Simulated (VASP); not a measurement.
A run of VASP 6.6.1 is set up as follows.

The input INCAR:

```
SYSTEM = Ag
  ALGO = Fast
  EDIFF = 1E-7
  ENCUT = 520
  GGA = PE
  ISIF = 2
  ISMEAR = 0
  LASPH = .True.
  LCHARG = .False.
  LREAL = .False.
  LWAVE = .False.
  NBANDS = 54
  NELM = 60
  PREC = Accurate
  SIGMA = 0.05
```

File KPOINTS:

```
k-points
0
Gamma
  1 1 13
  0 0 0
```

The input POSCAR:

```
Ag
1.0
   13.1000000000      0.0000000000      0.0000000000
    0.0000000000     13.4000000000      0.0000000000
    0.0000000000      0.0000000000      2.8532000130
Ag
8
Direct
    0.3359002125      0.6446799499      0.0000000000
    0.6484402359      0.3399006161      0.0000000000
    0.7079791657      0.7037645456      0.0000000000
    0.3052698067      0.4618786099      0.5000000000
    0.6845338622      0.5218811446      0.5000000000
    0.4615409408      0.3095030238      0.5000000000
    0.5219755277      0.6803837080      0.5000000000
    0.4926495111      0.4927538750      0.0000000000
```

Potentials or basis: VASP PAW PBE potentials, release 64 (Ag).

Run with:

```console
$ cat potpaw_PBE.64/Ag/POTCAR > POTCAR
$ mpirun -np 1 vasp_std > vasp.out
```

Question: Predict the largest force.

Answer: 0.007 eV/Å.

Question: What does it give for the band gap on the k mesh?

Answer: Zero (bands 44 and 45 overlap by 2.35 eV).

Forces on the atoms (eV/Å):
```
Ag   0.004 -0.005  0.000
Ag  -0.005  0.004  0.000
Ag  -0.005 -0.005  0.000
Ag   0.006  0.003  0.000
Ag  -0.005  0.001  0.000
Ag   0.003  0.006  0.000
Ag   0.001 -0.004  0.000
Ag   0.000  0.000  0.000
```

Timing: the PBE single point behind this (8 atoms in its input) took 5.6 min on one MPI rank of virtual AMD Turin. The host was shared with other jobs.
